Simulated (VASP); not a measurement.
# Si (Ibca) in VASP: a series of runs

The runs below take Si through single point, with LDA.

Program: VASP 6.6.1. These are calculated values, not measurements. Logs are shortened: lines on timing, memory, paths and dates and some standing lists are left out, and cuts for length are marked.

### 1 The cell of the first run

It takes space group Ibca (No. 73, orthorhombic). The conventional cell has a = 6.370 Å, b = 6.469 Å, c = 6.469 Å, α = 90.00°, β = 90.00°, γ = 90.00°. Within 3.0 Å of Si (site symmetry 1) lie 4 Si at 2.28 to 2.32 Å.

### 2 Single point, LDA (strain -0.015 along x and y, -0.030 along z)

The input, INCAR:

```
SYSTEM = Si
  PREC = Accurate
  ENCUT = 520
  EDIFF = 1E-6
  ISMEAR = 0
  SIGMA = 0.15
  LREAL = .False.
  LASPH = .True.
  NELM = 80
  ALGO = Fast
  ISIF = 2
  LWAVE = .False.
  LCHARG = .True.
  LELF = .True.
  LVHAR = .True.
  NBANDS = 26
```

The input, KPOINTS:

```
Automatic mesh
0
Gamma
  8 8 8
  0 0 0
```

The input, POSCAR:

```
Si
1.0
   -3.2344391252      3.2344391252      3.1851837070
    3.2344391252     -3.2344391252      3.1851837070
    3.2344391252      3.2344391252     -3.1851837070
Si
8
Direct
    0.2044837085      0.2044837085      0.2044837085
    0.5000000000      0.0000000000      0.2955162915
    0.2955162915      0.5000000000      0.0000000000
    0.0000000000      0.2955162915      0.5000000000
    0.7955162915      0.7955162915      0.7955162915
    0.5000000000      0.0000000000      0.7044837085
    0.7044837085      0.5000000000      0.0000000000
    0.0000000000      0.7044837085      0.5000000000
```

Potentials or basis: VASP PAW LDA potentials, release 64 (Si).

Launch:

```console
$ cat potpaw_LDA.64/Si/POTCAR > POTCAR
$ mpirun -np 1 vasp_std > vasp.out
```

OUTCAR:

```text
SYSTEM = Si
   PREC = Accurate
   ENCUT = 520
   EDIFF = 1E-6
   ISMEAR = 0
   LREAL = .False.
   LASPH = .True.
   NELM = 80
   ISIF = 2

 ion  position               nearest neighbor table
   1  0.204  0.204  0.204-   5 2.28   3 2.30   4 2.31   2 2.32
   2  0.500  0.000  0.296-   6 2.28   4 2.30   3 2.31   1 2.32
   3  0.296  0.500  0.000-   7 2.28   1 2.30   2 2.31   4 2.32
   4  0.000  0.296  0.500-   8 2.28   2 2.30   1 2.31   3 2.32
   5  0.796  0.796  0.796-   1 2.28   7 2.30   8 2.31   6 2.32
   6  0.500  0.000  0.704-   2 2.28   8 2.30   7 2.31   5 2.32
   7  0.704  0.500  0.000-   3 2.28   5 2.30   6 2.31   8 2.32
   8  0.000  0.704  0.500-   4 2.28   6 2.30   5 2.31   7 2.32

  LATTYP: Found a body centered tetragonal cell.
 ALAT       =     6.4688782504
 C/A-ratio  =     0.9847715736

  Lattice vectors:

 A1 = (  -3.2344391252,   3.2344391252,   3.1851837070)
 A2 = (   3.2344391252,  -3.2344391252,   3.1851837070)
 A3 = (   3.2344391252,   3.2344391252,  -3.1851837070)

Analysis of symmetry for initial positions (statically):
=====================================================================
 Subroutine PRICEL returns:
 Original cell was already a primitive cell.

 Routine SETGRP: Setting up the symmetry group for a
 body centered tetragonal supercell.

 Subroutine GETGRP returns: Found  8 space group operations
 (whereof  2 operations were pure point group operations)
 out of a pool of 16 trial point group operations.

The static configuration has the point symmetry S_2 .
 The point group associated with its full space group is D_2h.

Analysis of symmetry for dynamics (positions and initial velocities):
=====================================================================
 Subroutine PRICEL returns:
 Original cell was already a primitive cell.

 Routine SETGRP: Setting up the symmetry group for a
 body centered tetragonal supercell.

 Subroutine GETGRP returns: Found  8 space group operations
 (whereof  2 operations were pure point group operations)
 out of a pool of 16 trial point group operations.

The dynamic configuration has the point symmetry S_2 .
 The point group associated with its full space group is D_2h.

 Subroutine INISYM returns: Found  8 space group operations
 (whereof  2 operations are pure point group operations),
 and found     1 'primitive' translations

----------------------------------------------------------------------------------------

                                     Primitive cell

  volume of cell :     133.2884

  direct lattice vectors                    reciprocal lattice vectors
    -3.234439125  3.234439125  3.185183707     0.000000000  0.154586307  0.156976817
     3.234439125 -3.234439125  3.185183707     0.154586307  0.000000000  0.156976817
     3.234439125  3.234439125 -3.185183707     0.154586307  0.154586307  0.000000000

  length of vectors
     5.573920358  5.573920358  5.573920358     0.220314882  0.220314882  0.218618052

  position of ions in fractional coordinates (direct lattice)
     0.204483708  0.204483708  0.204483708
     0.500000000  1.000000000  0.295516292
     0.295516292  0.500000000  0.000000000
     0.000000000  0.295516292  0.500000000
     0.795516292  0.795516292  0.795516292
     0.500000000  0.000000000  0.704483708
     0.704483708  0.500000000  0.000000000
     1.000000000  0.704483708  0.500000000

  ion indices of the primitive-cell ions
   primitive index   ion index
                 1           1
                 2           2
                 3           3
                 4           4
                 5           5
                 6           6
                 7           7
                 8           8

----------------------------------------------------------------------------------------

 KPOINTS: Automatic mesh

Automatic generation of k-mesh.
 Grid dimensions read from file:
 generate k-points for:    8    8    8

 Generating k-lattice:

  Cartesian coordinates                     Fractional coordinates (reciprocal lattice)
     0.000000000  0.019323288  0.019622102     0.125000000 -0.000000000  0.000000000
     0.019323288  0.000000000  0.019622102    -0.000000000  0.125000000  0.000000000
     0.019323288  0.019323288  0.000000000     0.000000000  0.000000000  0.125000000

  Length of vectors
     0.027539360  0.027539360  0.027327257

  Shift w.r.t. Gamma in fractional coordinates (k-lattice)
     0.000000000  0.000000000  0.000000000

 Subroutine IBZKPT returns following result:
 ===========================================

 Found     95 irreducible k-points:

 Following reciprocal coordinates:
            Coordinates               Weight
  0.000000  0.000000  0.000000      1.000000
  0.125000  0.000000  0.000000      4.000000
  0.125000  0.000000 -0.125000      4.000000
  0.250000  0.000000  0.000000      4.000000
  0.250000  0.000000 -0.250000      4.000000
  0.375000 -0.000000  0.000000      4.000000
[... 16 lines left out ...]
  0.375000  0.250000  0.000000      8.000000
 -0.375000  0.000000 -0.375000      8.000000
 [... further k-points ...]
   k-points           NKPTS =     95   k-points in BZ     NKDIM =     95   number of bands    NBANDS=     26
   number of dos      NEDOS =    301   number of ions     NIONS =      8
   total plane-waves  NPLWV =  74088
   dimension x,y,z NGX =    42 NGY =   42 NGZ =   42
   dimension x,y,z NGXF=    84 NGYF=   84 NGZF=   84
   ions per type =               8
   NGX,Y,Z   is equivalent  to a cutoff of  12.53, 12.53, 12.53 a.u.
   NGXF,Y,Z  is equivalent  to a cutoff of  25.05, 25.05, 25.05 a.u.
 SYSTEM =  Si
   PREC   = accura    normal or accurate (medium, high low for compatibility)
   ISTART =      0    job   : 0-new  1-cont  2-samecut
   ICHARG =      2    charge: 1-file 2-atom 10-const
   ISPIN  =      1    spin polarized calculation?
   LNONCOLLINEAR =      F non collinear calculations
   LSORBIT =      F    spin-orbit coupling
   LASPH  =      T    aspherical Exc in radial PAW
   ENCUT  =  520.0 eV  38.22 Ry    6.18 a.u.  10.36 10.36 10.36*2*pi/ulx,y,z
   NELM   =     80;   NELMIN=  2; NELMDL= -5     # of ELM steps
   EDIFF  = 0.1E-05   stopping-criterion for ELM
   LREAL  =      F    real-space projection
   EDIFFG = 0.1E-04   stopping-criterion for IOM
   NSW    =      0    number of steps for IOM
   IBRION =     -1    ionic relax: 0-MD 1-quasi-New 2-CG
   NFREE  =      0    steps in history (QN), initial steepest desc. (CG)
   ISIF   =      2    stress and relaxation
   ISYM   =      2    0-nonsym 1-usesym 2-fastsym
   POTIM  = 0.5000    time-step for ionic-motion
   TEBEG  =    0.0;   TEEND  =   0.0 temperature during run
   PSTRESS=    0.0 pullay stress
   NELECT =      32.0000    total number of electrons
   NUPDOWN=      -1.0000    fix difference up-down
   EMIN   =  10.00;   EMAX   =-10.00  energy-range for DOS
   EFERMI =   0.00;   METHOD = LEGACY
   ISMEAR =     0;   SIGMA  =   0.15  broadening in eV -4-tet -1-fermi 0-gaus
   EFERMI_NEDOS =   21; number of points for ismear=-14 and -15
   IALGO  =     68    algorithm
   IMIX   =      4    mixing-type and parameters
     AMIX     =   0.40;   BMIX     =  1.00
     AMIX_MAG =   1.60;   BMIX_MAG =  1.00
  volume/ion in A,a.u.               =      16.66       112.43
  Fermi-wavevector in a.u.,A,eV,Ry     =   1.017483  1.922765 14.085738  1.035273
  Thomas-Fermi vector in A             =   2.150887
   LORBIT       =      0    0 simple, 1 ext, 2 COOP (PROOUT), +10 PAW based schemes
   GGA     = CA    functional components
   LHFCALC =     F    Hartree Fock is set to
   AEXX    =    0.0000 exact exchange contribution
   IVDW    =     0    specifies the selected vdW correction
   LEPSILON=     F    determine dielectric tensor
   LRPA    =     F    only Hartree local field effects (RPA)
 non-spin polarized calculation
 RMM-DIIS sequential band-by-band and
 Gauss-broadening in eV      SIGMA  =   0.15
  energy-cutoff  :      520.00
  volume of cell :      133.29
 maximum number of plane-waves:      3607
 NGX is ok and might be reduce to    42

 number of electron      31.9999997 magnetization

 Free energy of the ion-electron system (eV)
  ---------------------------------------------------
  ext. energy  EPLUGINS =         0.00000000
  ---------------------------------------------------
  free energy    TOTEN  =       -46.51393130 eV

  energy without entropy =      -46.50186620  energy(sigma->0) =      -46.50789875

 E-fermi :   8.0652     XC(G=0): -10.4636

 val. band max:        8.0562346287   @ k =   0.5000   0.5000   0.3750
 cond. band min:       8.0653321148   @ k =  -0.3750   0.3750   0.3750
 fundamental gap:      0.0090974861
 Fermi energy:         8.0652201548

 k-point     1 :       0.0000    0.0000    0.0000
  band No.  band energies     occupation
      1      -5.2609      2.00000
      2      -0.4070      2.00000
      3      -0.1759      2.00000
      4      -0.0621      2.00000
      5      -0.0281      2.00000
      6       1.3592      2.00000
[... 18 lines left out ...]
     25      13.8574      0.00000
     26      13.9159      0.00000

 k-point     2 :       0.1250    0.0000    0.0000
  band No.  band energies     occupation
      1      -5.1573      2.00000
      2      -0.8027      2.00000
      3      -0.4912      2.00000
      4      -0.4273      2.00000
      5       0.1483      2.00000
      6       1.2268      2.00000
[... 18 lines left out ...]
     25      13.6396      0.00000
     26      13.8218      0.00000

 k-point     3 :       0.1250    0.0000   -0.1250
  band No.  band energies     occupation
      1      -5.1573      2.00000
      2      -0.8150      2.00000
      3      -0.5353      2.00000
      4      -0.3458      2.00000
      5       0.1292      2.00000
      6       1.1835      2.00000
[... 18 lines left out ...]
     25      13.7258      0.00000
     26      13.7679      0.00000

 k-point     4 :       0.2500    0.0000    0.0000
  band No.  band energies     occupation
      1      -4.8476      2.00000
      2      -1.7505      2.00000
      3      -0.9074      2.00000
      4      -0.8172      2.00000
      5       0.2871      2.00000
      6       0.8821      2.00000
[... 18 lines left out ...]
     25      13.2294      0.00000
     26      13.3114      0.00000

 k-point     5 :       0.2500    0.0000   -0.2500
  band No.  band energies     occupation
      1      -4.8475      2.00000
      2      -1.7505      2.00000
      3      -0.9542      2.00000
      4      -0.7713      2.00000
      5       0.3146      2.00000
      6       0.8601      2.00000
[... 18 lines left out ...]
     25      13.1583      0.00000
     26      13.4301      0.00000

 k-point     6 :       0.3750   -0.0000    0.0000
  band No.  band energies     occupation
      1      -4.3363      2.00000
      2      -2.7547      2.00000
      3      -1.1395      2.00000
      4      -1.0939      2.00000
      5       0.3387      2.00000
      6       0.5925      2.00000
[... 427 lines left out ...]
 k-point    21 :      -0.1250    0.1250    0.0000
  band No.  band energies     occupation
      1      -5.1591      2.00000
      2      -0.8677      2.00000
      3      -0.4891      2.00000
      4      -0.2933      2.00000
      5       0.1102      2.00000
      6       1.1945      2.00000
[... 18 lines left out ...]
     25      13.7259      0.00000
     26      14.2325      0.00000

 k-point    22 :       0.2500    0.2500    0.0000
  band No.  band energies     occupation
      1      -4.0256      2.00000
      2      -2.5206      2.00000
      3      -2.4864      2.00000
      4      -1.1328      2.00000
      5       0.7989      2.00000
      6       1.1234      2.00000
[... 18 lines left out ...]
     25      12.8086      0.00000
     26      13.1299      0.00000

 k-point    23 :       0.3750    0.2500    0.0000
  band No.  band energies     occupation
      1      -3.3569      2.00000
      2      -3.3262      2.00000
      3      -2.6090      2.00000
      4      -1.1823      2.00000
      5       0.9064      2.00000
      6       1.2867      2.00000
[... 18 lines left out ...]
     25      12.6018      0.00000
     26      12.7632      0.00000

 k-point    24 :      -0.3750    0.0000   -0.3750
  band No.  band energies     occupation
      1      -3.3566      2.00000
      2      -3.3256      2.00000
      3      -2.6109      2.00000
      4      -1.1827      2.00000
      5       0.9112      2.00000
      6       1.3136      2.00000
[... 18 lines left out ...]
     25      12.5079      0.00000
     26      12.7668      0.00000

 [... further k-points ...]

------------------------ aborting loop because EDIFF is reached ----------------------------------------

  FORCE on cell =-STRESS in cart. coord.  units (eV):
  Direction    XX          YY          ZZ          XY          YZ          ZX
  --------------------------------------------------------------------------------------
  -------------------------------------------------------------------------------------
  Total        5.3838361      5.3876969      7.4992558      0.0000000      0.0000000      0.0000000
  in kB       64.7157474     64.7621553     90.1438934      0.0000000      0.0000000      0.0000000
  external PRESSURE =      73.2072654 kB  Pullay stress =       0.0000000 kB

 VOLUME and BASIS-vectors are now :
 -----------------------------------------------------------------------------
  energy-cutoff  :      520.00
  volume of cell :      133.29
      direct lattice vectors                 reciprocal lattice vectors
    -3.234439125  3.234439125  3.185183707     0.000000000  0.154586307  0.156976817
     3.234439125 -3.234439125  3.185183707     0.154586307  0.000000000  0.156976817
     3.234439125  3.234439125 -3.185183707     0.154586307  0.154586307  0.000000000

 POSITION                                       TOTAL-FORCE (eV/Angst)
 -----------------------------------------------------------------------------------
      0.66139      0.66139      0.65132         0.138687      0.285379      0.105119
     -0.66139      2.57305      0.65132        -0.138687     -0.285379      0.105119
      0.66139     -0.66139      2.53387         0.138687     -0.285379     -0.105119
      2.57305      0.66139     -0.65132        -0.138687      0.285379     -0.105119
      2.57305      2.57305      2.53387        -0.138687     -0.285379     -0.105119
      0.66139      3.89583     -0.65132         0.138687      0.285379     -0.105119
     -0.66139      0.66139      3.83650        -0.138687      0.285379      0.105119
      3.89583     -0.66139      0.65132         0.138687     -0.285379      0.105119
 -----------------------------------------------------------------------------------
    total drift:                                0.000000      0.000000      0.000000

  FREE ENERGIE OF THE ION-ELECTRON SYSTEM (eV)
  ---------------------------------------------------
  free  energy   TOTEN  =       -46.5139313012 eV

  energy  without entropy=      -46.5018661972  energy(sigma->0) =      -46.50789875
```

It took 4.7 min on 1 thread of Oxide Virtual Turin-like, shared host; peak memory 0.31 GiB.

Results:

```yaml
Free_energy: -46.5139 eV
Pressure: 7.3 GPa
Largest_force: 0.334 eV/Å
Band_gap_on_the_k_mesh: zero (bands 16 and 17 overlap by 0.28 eV)
```

Forces in eV/Å, atoms in the order of the input:
```
Si   0.139  0.285  0.105
Si  -0.139 -0.285  0.105
Si   0.139 -0.285 -0.105
Si  -0.139  0.285 -0.105
Si  -0.139 -0.285 -0.105
Si   0.139  0.285 -0.105
Si  -0.139  0.285  0.105
Si   0.139 -0.285  0.105
```

Levels at points of the mesh, in eV from the Fermi level:
```tsv
k point	band 12	band 13	band 14	band 15	band 16	band 17	band 18	band 19	band 20	band 21
(0.00, 0.00, 0.00)	-4.47	-4.45	-1.55	-1.46	-0.79	1.63	1.65	1.99	3.89	3.91
(0.50, 0.00, 0.00)	-2.74	-2.24	-2.24	-1.43	-1.43	0.40	0.40	2.06	2.06	2.21
(0.50, 0.00, 0.50)	-2.79	-2.20	-2.20	-1.34	-1.34	0.26	0.26	2.11	2.11	2.24
(0.50, 0.50, 0.00)	-2.76	-2.25	-2.25	-1.33	-1.33	0.31	0.31	2.15	2.15	2.27
(0.50, 0.50, 0.50)	-2.76	-2.75	-0.63	0.23	0.29	0.38	2.91	2.94	2.99	3.08
```

Caveat: the cell differs from its parent crystal (strain -0.015 along x and y, -0.030 along z); the cell stands under pressure; semilocal functionals underestimate gaps, and a narrow one can read as zero.

[end of part 1 of 2]

The gap in the log of VASP goes by the Fermi energy; the results here count the filled bands.